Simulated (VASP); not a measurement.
# MgSi64 (a cell with a defect) in VASP: further runs

The runs below take MgSi64 (a cell with a defect) through electric field gradients, with LDA, r2SCAN.

All numbers are computed with VASP 6.6.1; they aren't measurements. Logs are shortened: lines on timing, memory, paths and dates and some standing lists are left out, and cuts for length are marked.

## (1) The cell of the first run

The cell holds a defect, 65 atoms: a = 10.862 Å, b = 10.862 Å, c = 10.862 Å, α = 90.00°, β = 90.00°, γ = 90.00°.

## (2) Electric field gradients, LDA

INCAR

```
SYSTEM = MgSi64
PREC     = Accurate       ! precision mode
ENCUT    = 520            ! plane-wave cutoff, eV
EDIFF    = 1E-8           ! SCF threshold, eV
ISMEAR   = 0              ! smearing method
SIGMA    = 0.01           ! smearing width, eV
LREAL    = Auto         
LASPH    = .TRUE.         ! aspherical terms in the spheres
NELM     = 80             ! most SCF steps
ALGO     = Normal         ! electronic algorithm
ISIF     = 2              ! what is computed and relaxed
LWAVE    = .FALSE.        ! write WAVECAR
LCHARG   = .FALSE.        ! write CHGCAR
GGA      = CA             ! functional
LEFG     = .TRUE.       
NBANDS   = 167            ! bands
LUSENCCL = .FALSE.
```

KPOINTS

```
Automatic mesh
0
Gamma
  2 2 2
  0.5 0.5 0.5
```

POSCAR

```
MgSi64
1.0
   10.8620000000      0.0000000000      0.0000000000
    0.0000000000     10.8620000000      0.0000000000
    0.0000000000      0.0000000000     10.8620000000
Mg Si
1 64
Direct
    0.8750000000      0.8750000000      0.8750000000
    0.0078402346      0.0078402346      0.0078402346
   -0.0012010540      0.2520421561      0.2520421561
    0.2520421561     -0.0012010540      0.2520421561
    0.2520421561      0.2520421561     -0.0012010540
    0.1317268544      0.1317268544      0.1317268544
    0.1255071104      0.3750000000      0.3750000000
    0.3750000000      0.1255071104      0.3750000000
    0.3750000000      0.3750000000      0.1255071104
    0.0006391972      0.0006391972      0.4987865262
    0.0006391972      0.2512134738      0.7493608028
    0.2512134738      0.0006391972      0.7493608028
    0.2502530404      0.2502530404      0.4997469596
    0.1252026273      0.1252026273      0.6247973727
    0.1248906186      0.3750000000      0.8750000000
    0.3750000000      0.1248906186      0.8750000000
    0.3750000000      0.3750000000      0.6244928896
    0.0006391972      0.4987865262      0.0006391972
    0.0006391972      0.7493608028      0.2512134738
    0.2502530404      0.4997469596      0.2502530404
    0.2512134738      0.7493608028      0.0006391972
    0.1252026273      0.6247973727      0.1252026273
    0.1248906186      0.8750000000      0.3750000000
    0.3750000000      0.6244928896      0.3750000000
    0.3750000000      0.8750000000      0.1248906186
   -0.0012010540      0.4979578439      0.4979578439
    0.0078402346      0.7421597654      0.7421597654
    0.2520421561      0.4979578439      0.7512010540
    0.2520421561      0.7512010540      0.4979578439
    0.1317268544      0.6182731456      0.6182731456
    0.1287562072      0.8750000000      0.8750000000
    0.3750000000      0.6251093814      0.8750000000
    0.3750000000      0.8750000000      0.6251093814
    0.4987865262      0.0006391972      0.0006391972
    0.4997469596      0.2502530404      0.2502530404
    0.7493608028      0.0006391972      0.2512134738
    0.7493608028      0.2512134738      0.0006391972
    0.6247973727      0.1252026273      0.1252026273
    0.6244928896      0.3750000000      0.3750000000
    0.8750000000      0.1248906186      0.3750000000
    0.8750000000      0.3750000000      0.1248906186
    0.4979578439     -0.0012010540      0.4979578439
    0.4979578439      0.2520421561      0.7512010540
    0.7421597654      0.0078402346      0.7421597654
    0.7512010540      0.2520421561      0.4979578439
    0.6182731456      0.1317268544      0.6182731456
    0.6251093814      0.3750000000      0.8750000000
    0.8750000000      0.1287562072      0.8750000000
    0.8750000000      0.3750000000      0.6251093814
    0.4979578439      0.4979578439     -0.0012010540
    0.4979578439      0.7512010540      0.2520421561
    0.7512010540      0.4979578439      0.2520421561
    0.7421597654      0.7421597654      0.0078402346
    0.6182731456      0.6182731456      0.1317268544
    0.6251093814      0.8750000000      0.3750000000
    0.8750000000      0.6251093814      0.3750000000
    0.8750000000      0.8750000000      0.1287562072
    0.4997469596      0.4997469596      0.4997469596
    0.4987865262      0.7493608028      0.7493608028
    0.7493608028      0.4987865262      0.7493608028
    0.7493608028      0.7493608028      0.4987865262
    0.6247973727      0.6247973727      0.6247973727
    0.6212437928      0.8750000000      0.8750000000
    0.8750000000      0.6212437928      0.8750000000
    0.8750000000      0.8750000000      0.6212437928
```

Potentials or basis: VASP PAW LDA potentials, release 64 (Mg, Si).

Launch:

```
cat potpaw_LDA.64/Mg/POTCAR potpaw_LDA.64/Si/POTCAR > POTCAR
mpirun -np 1 vasp_std > vasp.out
```

OUTCAR:

```text
SYSTEM = MgSi64
   PREC = Accurate
   ENCUT = 520
   EDIFF = 1E-8
   ISMEAR = 0
   LREAL = Auto
   LASPH = .TRUE.
   NELM = 80
   ISIF = 2
   GGA = CA

 ion  position               nearest neighbor table
   1  0.875  0.875  0.875-   2 2.50  27 2.50  44 2.50  53 2.50  48 2.76  31 2.76  57 2.76  63 2.76
                            64 2.76  65 2.76
   2  0.008  0.008  0.008-   6 2.33  31 2.43  48 2.43  57 2.43   1 2.50
   3  0.999  0.252  0.252-   7 2.34  40 2.35  41 2.35   6 2.35
   4  0.252  0.999  0.252-   8 2.34  23 2.35  25 2.35   6 2.35
   5  0.252  0.252  0.999-   9 2.34  15 2.35  16 2.35   6 2.35
   6  0.132  0.132  0.132-   2 2.33   3 2.35   4 2.35   5 2.35
   7  0.126  0.375  0.375-   3 2.34  26 2.34  20 2.35  13 2.35
   8  0.375  0.126  0.375-   4 2.34  42 2.34  35 2.35  13 2.35
[... 43 lines left out ...]
  52  0.751  0.498  0.252-  39 2.34  41 2.35  56 2.35  54 2.35
  53  0.742  0.742  0.008-  54 2.33  57 2.43  63 2.43  64 2.43   1 2.50
  54  0.618  0.618  0.132-  53 2.33  51 2.35  52 2.35  50 2.35
  55  0.625  0.875  0.375-  36 2.34  61 2.34  51 2.35  42 2.35
  56  0.875  0.625  0.375-  19 2.34  61 2.34  52 2.35  26 2.35
  57  0.875  0.875  0.129-  19 2.34  36 2.34   2 2.43  53 2.43   1 2.76
  58  0.500  0.500  0.500-  17 2.35  24 2.35  39 2.35  62 2.35
  59  0.499  0.749  0.749-  32 2.34  33 2.34  63 2.34  62 2.35
  60  0.749  0.499  0.749-  47 2.34  49 2.34  64 2.34  62 2.35
  61  0.749  0.749  0.499-  55 2.34  56 2.34  65 2.34  62 2.35
  62  0.625  0.625  0.625-  59 2.35  60 2.35  61 2.35  58 2.35
  63  0.621  0.875  0.875-  34 2.34  59 2.34  53 2.43  44 2.43   1 2.76
  64  0.875  0.621  0.875-  18 2.34  60 2.34  53 2.43  27 2.43   1 2.76
  65  0.875  0.875  0.621-  10 2.34  61 2.34  44 2.43  27 2.43   1 2.76

  LATTYP: Found a simple cubic cell.
 ALAT       =    10.8620000000

  Lattice vectors:

 A1 = (  10.8620000000,   0.0000000000,   0.0000000000)
 A2 = (   0.0000000000,  10.8620000000,   0.0000000000)
 A3 = (   0.0000000000,   0.0000000000,  10.8620000000)

Analysis of symmetry for initial positions (statically):
=====================================================================
 Subroutine PRICEL returns:
 Original cell was already a primitive cell.

 Routine SETGRP: Setting up the symmetry group for a
 simple cubic supercell.

 Subroutine GETGRP returns: Found 24 space group operations
 (whereof  6 operations were pure point group operations)
 out of a pool of 48 trial point group operations.

The static configuration has the point symmetry C_3v.
 The point group associated with its full space group is T_d .

Analysis of symmetry for dynamics (positions and initial velocities):
=====================================================================
 Subroutine PRICEL returns:
 Original cell was already a primitive cell.

 Routine SETGRP: Setting up the symmetry group for a
 simple cubic supercell.

 Subroutine GETGRP returns: Found 24 space group operations
 (whereof  6 operations were pure point group operations)
 out of a pool of 48 trial point group operations.

The dynamic configuration has the point symmetry C_3v.
 The point group associated with its full space group is T_d .

 Subroutine INISYM returns: Found 24 space group operations
 (whereof  6 operations are pure point group operations),
 and found     1 'primitive' translations

----------------------------------------------------------------------------------------

                                     Primitive cell

  volume of cell :    1281.5318

  direct lattice vectors                    reciprocal lattice vectors
[... 214 lines left out ...]
   GGA     = CA    functional components
   LHFCALC =     F    Hartree Fock is set to
   AEXX    =    0.0000 exact exchange contribution
   IVDW    =     0    specifies the selected vdW correction
   LEPSILON=     F    determine dielectric tensor
   LRPA    =     F    only Hartree local field effects (RPA)
 non-spin polarized calculation
 Gauss-broadening in eV      SIGMA  =   0.01
  energy-cutoff  :      520.00
  volume of cell :     1281.53
 maximum number of plane-waves:     34484
 NGX is ok and might be reduce to    80

 number of electron     257.9999982 magnetization

 Free energy of the ion-electron system (eV)
  ---------------------------------------------------
  ext. energy  EPLUGINS =         0.00000000
  ---------------------------------------------------
  free energy    TOTEN  =      -381.31042640 eV

  energy without entropy =     -381.31042640  energy(sigma->0) =     -381.31042640

 E-fermi :   6.5264     XC(G=0):  -9.6615

 val. band max:        6.4674206547   @ k =   0.2500   0.2500   0.2500
 cond. band min:       6.5783455383   @ k =   0.2500   0.2500   0.2500
 fundamental gap:      0.1109248836
 Fermi energy:         6.5264210339

 k-point     1 :       0.2500    0.2500    0.2500
  band No.  band energies     occupation
      1      -5.9625      2.00000
      2      -5.4711      2.00000
      3      -5.3894      2.00000
      4      -5.3894      2.00000
      5      -4.9379      2.00000
      6      -4.8791      2.00000
[... 133 lines left out ...]
    140       7.6435      0.00000
    141       7.6435      0.00000
 [bands above 141 left out]

------------------------ aborting loop because EDIFF is reached ----------------------------------------

  FORCE on cell =-STRESS in cart. coord.  units (eV):
  Direction    XX          YY          ZZ          XY          YZ          ZX
  --------------------------------------------------------------------------------------
  -------------------------------------------------------------------------------------
  Total       -6.6016837     -6.6016837     -6.6016837     -0.0000000      0.0000000      0.0000000
  in kB       -8.2534571     -8.2534571     -8.2534571     -0.0000000      0.0000000      0.0000000
  external PRESSURE =      -8.2534571 kB  Pullay stress =       0.0000000 kB

 VOLUME and BASIS-vectors are now :
 -----------------------------------------------------------------------------
  energy-cutoff  :      520.00
  volume of cell :     1281.53
      direct lattice vectors                 reciprocal lattice vectors
    10.862000000  0.000000000  0.000000000     0.092064077  0.000000000  0.000000000
     0.000000000 10.862000000  0.000000000     0.000000000  0.092064077  0.000000000
     0.000000000  0.000000000 10.862000000     0.000000000  0.000000000  0.092064077

 POSITION                                       TOTAL-FORCE (eV/Angst)
 -----------------------------------------------------------------------------------
      9.50425      9.50425      9.50425        -0.000000     -0.000000     -0.000000
      0.08516      0.08516      0.08516        -0.032592     -0.032592     -0.032592
     10.84895      2.73768      2.73768         0.001724      0.002532      0.002532
      2.73768     10.84895      2.73768         0.002532      0.001724      0.002532
      2.73768      2.73768     10.84895         0.002532      0.002532      0.001724
      1.43082      1.43082      1.43082        -0.007815     -0.007815     -0.007815
[... 57 lines left out ...]
      9.50425      6.74795      9.50425        -0.000000      0.013101     -0.000000
      9.50425      9.50425      6.74795        -0.000000      0.000000      0.013101
 -----------------------------------------------------------------------------------
    total drift:                               -0.000000     -0.000000      0.000000

  FREE ENERGIE OF THE ION-ELECTRON SYSTEM (eV)
  ---------------------------------------------------
  free  energy   TOTEN  =      -381.3104263970 eV

  energy  without entropy=     -381.3104263970  energy(sigma->0) =     -381.31042640

 Electric field gradients (V/A^2)
---------------------------------------------------------------------
 ion       V_xx      V_yy      V_zz      V_xy      V_xz      V_yz
---------------------------------------------------------------------
   1      -0.000    -0.000    -0.000     0.000     0.000    -0.000
   2       0.000     0.000    -0.000   -16.461   -16.461   -16.461
   3      -1.416     0.708     0.708    -2.131    -2.131     0.966
   4       0.708    -1.416     0.708    -2.131     0.966    -2.131
   5       0.708     0.708    -1.416     0.966    -2.131    -2.131
   6       0.000     0.000     0.000    10.202    10.202    10.202
[... 57 lines left out ...]
  64      -0.413     0.826    -0.413     0.000   -15.211    -0.000
  65      -0.413    -0.413     0.826   -15.211     0.000    -0.000
---------------------------------------------------------------------

 Electric field gradients after diagonalization (V/A^2)
 (convention: |V_zz| > |V_xx| > |V_yy|)
----------------------------------------------------------------------
 ion       V_xx      V_yy      V_zz     asymmetry (V_yy - V_xx)/ V_zz
----------------------------------------------------------------------
   1      -0.000    -0.000    -0.000      -0.031
   2      16.461    16.461   -32.921       0.000
   3      -3.258    -0.258     3.516       0.853
   4      -3.258    -0.258     3.516       0.853
   5      -3.258    -0.258     3.516       0.853
   6     -10.202   -10.202    20.404       0.000
[... 57 lines left out ...]
  64      14.798     0.826   -15.624       0.894
  65      14.798     0.826   -15.624       0.894
----------------------------------------------------------------------

           NMR quadrupolar parameters

 Cq : quadrupolar parameter    Cq=e*Q*V_zz/h
 eta: asymmetry parameters     (V_yy - V_xx)/ V_zz
 Q  : nuclear electric quadrupole moment in mb (millibarn)
----------------------------------------------------------------------
 ion       Cq(MHz)       eta       Q (mb)
----------------------------------------------------------------------
   1      -0.000      -0.031       1.000
   2      -0.080       0.000       1.000
   3       0.009       0.853       1.000
   4       0.009       0.853       1.000
   5       0.009       0.853       1.000
   6       0.049       0.000       1.000
[... 57 lines left out ...]
  64      -0.038       0.894       1.000
  65      -0.038       0.894       1.000
----------------------------------------------------------------------
```

Wall time 51 s (1 × NVIDIA H100 80GB with 1 thread of Intel Xeon Platinum 8481C at 2.70GHz (Sapphire Rapids), shared host); peak memory 1.7 GiB.

Results:

```
Free energy                             : -381.3104 eV
Pressure                                : -0.8 GPa
Largest force                           : 0.056 eV/Å
Largest electric field gradient by atom : Mg -0.0; Si -32.9, +3.5, +20.4, +0.3, +5.4, -0.0, -1.0, -0.9, -15.6 (each value once) V/Å²
```

Forces in eV/Å, atoms in the order of the input:
```
Mg   0.000  0.000  0.000
Si  -0.033 -0.033 -0.033
Si   0.002  0.003  0.003
Si   0.003  0.002  0.003
Si   0.003  0.003  0.002
Si  -0.008 -0.008 -0.008
Si  -0.007  0.000  0.000
Si   0.000 -0.007  0.000
Si   0.000  0.000 -0.007
Si  -0.004 -0.004  0.003
Si  -0.004 -0.003  0.004
Si  -0.003 -0.004  0.004
Si   0.005  0.005 -0.005
Si  -0.003 -0.003  0.003
Si   0.003  0.000  0.000
Si   0.000  0.003  0.000
Si   0.000  0.000  0.007
Si  -0.004  0.003 -0.004
Si  -0.004  0.004 -0.003
Si   0.005 -0.005  0.005
Si  -0.003  0.004 -0.004
Si  -0.003  0.003 -0.003
Si   0.003  0.000  0.000
Si   0.000  0.007  0.000
Si   0.000  0.000  0.003
Si   0.002 -0.003 -0.003
Si  -0.033  0.033  0.033
Si   0.003 -0.003 -0.002
Si   0.003 -0.002 -0.003
Si  -0.008  0.008  0.008
Si  -0.013  0.000  0.000
Si   0.000 -0.003  0.000
Si   0.000  0.000 -0.003
Si   0.003 -0.004 -0.004
Si  -0.005  0.005  0.005
Si   0.004 -0.004 -0.003
Si   0.004 -0.003 -0.004
Si   0.003 -0.003 -0.003
Si   0.007  0.000  0.000
Si   0.000  0.003  0.000
Si   0.000  0.000  0.003
Si  -0.003  0.002 -0.003
Si  -0.003  0.003 -0.002
Si   0.033 -0.033  0.033
Si  -0.002  0.003 -0.003
Si   0.008 -0.008  0.008
Si  -0.003  0.000  0.000
Si   0.000 -0.013  0.000
Si   0.000  0.000 -0.003
Si  -0.003 -0.003  0.002
Si  -0.003 -0.002  0.003
Si  -0.002 -0.003  0.003
Si   0.033  0.033 -0.033
Si   0.008  0.008 -0.008
Si  -0.003  0.000  0.000
Si   0.000 -0.003  0.000
Si   0.000  0.000 -0.013
Si  -0.005 -0.005 -0.005
Si   0.003  0.004  0.004
Si   0.004  0.003  0.004
Si   0.004  0.004  0.003
Si   0.003  0.003  0.003
Si   0.013  0.000  0.000
Si   0.000  0.013  0.000
Si   0.000  0.000  0.013
```

Levels at points of the mesh, in eV from the Fermi level:
```
           k point  band 127  band 128  band 129  band 130  band 131  band 132
(0.25, 0.25, 0.25)     -0.99     -0.99     -0.06      0.05      0.05      0.45
```

Electric field gradients, principal values (V/Å²):
| atom | least | middle | greatest (by size) |
| --- | --- | --- | --- |
| 1 Mg | 0.000 | 0.000 | 0.000 |
| 2 Si | 16.461 | 16.461 | -32.921 |
| 3 Si | -0.258 | -3.258 | 3.516 |
| 4 Si | -0.258 | -3.258 | 3.516 |
| 5 Si | -0.258 | -3.258 | 3.516 |
| 6 Si | -10.202 | -10.202 | 20.404 |
| 7 Si | -0.067 | -0.244 | 0.311 |
| 8 Si | -0.067 | -0.244 | 0.311 |
| 9 Si | -0.067 | -0.244 | 0.311 |
| 10 Si | -2.219 | -3.142 | 5.360 |
| 11 Si | -2.219 | -3.142 | 5.360 |
| 12 Si | -2.219 | -3.142 | 5.360 |
| 13 Si | 0.002 | 0.002 | -0.003 |
| 14 Si | 0.486 | 0.486 | -0.971 |
| 15 Si | 0.179 | 0.681 | -0.860 |
| 16 Si | 0.179 | 0.681 | -0.860 |
| 17 Si | -0.067 | -0.244 | 0.311 |
| 18 Si | -2.219 | -3.142 | 5.360 |
| 19 Si | -2.219 | -3.142 | 5.360 |
| 20 Si | 0.002 | 0.002 | -0.003 |
| 21 Si | -2.219 | -3.142 | 5.360 |
| 22 Si | 0.486 | 0.486 | -0.971 |
| 23 Si | 0.179 | 0.681 | -0.860 |
| 24 Si | -0.067 | -0.244 | 0.311 |
| 25 Si | 0.179 | 0.681 | -0.860 |
| 26 Si | -0.258 | -3.258 | 3.516 |
| 27 Si | 16.461 | 16.461 | -32.921 |
| 28 Si | -0.258 | -3.258 | 3.516 |
| 29 Si | -0.258 | -3.258 | 3.516 |
| 30 Si | -10.202 | -10.202 | 20.404 |
| 31 Si | 0.826 | 14.798 | -15.624 |
| 32 Si | 0.179 | 0.681 | -0.860 |
| 33 Si | 0.179 | 0.681 | -0.860 |
| 34 Si | -2.219 | -3.142 | 5.360 |
| 35 Si | 0.002 | 0.002 | -0.003 |
| 36 Si | -2.219 | -3.142 | 5.360 |
| 37 Si | -2.219 | -3.142 | 5.360 |
| 38 Si | 0.486 | 0.486 | -0.971 |
| 39 Si | -0.067 | -0.244 | 0.311 |
| 40 Si | 0.179 | 0.681 | -0.860 |
| 41 Si | 0.179 | 0.681 | -0.860 |
| 42 Si | -0.258 | -3.258 | 3.516 |
| 43 Si | -0.258 | -3.258 | 3.516 |
| 44 Si | 16.461 | 16.461 | -32.921 |
| 45 Si | -0.258 | -3.258 | 3.516 |
| 46 Si | -10.202 | -10.202 | 20.404 |
| 47 Si | 0.179 | 0.681 | -0.860 |
| 48 Si | 0.826 | 14.798 | -15.624 |
| 49 Si | 0.179 | 0.681 | -0.860 |
| 50 Si | -0.258 | -3.258 | 3.516 |
| 51 Si | -0.258 | -3.258 | 3.516 |
| 52 Si | -0.258 | -3.258 | 3.516 |
| 53 Si | 16.461 | 16.461 | -32.921 |
| 54 Si | -10.202 | -10.202 | 20.404 |
| 55 Si | 0.179 | 0.681 | -0.860 |
| 56 Si | 0.179 | 0.681 | -0.860 |
| 57 Si | 0.826 | 14.798 | -15.624 |
| 58 Si | 0.002 | 0.002 | -0.003 |
| 59 Si | -2.219 | -3.142 | 5.360 |
| 60 Si | -2.219 | -3.142 | 5.360 |
| 61 Si | -2.219 | -3.142 | 5.360 |
| 62 Si | 0.486 | 0.486 | -0.971 |
| 63 Si | 0.826 | 14.798 | -15.624 |
| 64 Si | 0.826 | 14.798 | -15.624 |
| 65 Si | 0.826 | 14.798 | -15.624 |

Caveat: without QUAD_EFG the Cq values of the log hold for a quadrupole moment of 1 mb, not for the nuclei.

[end of part 1 of 2]
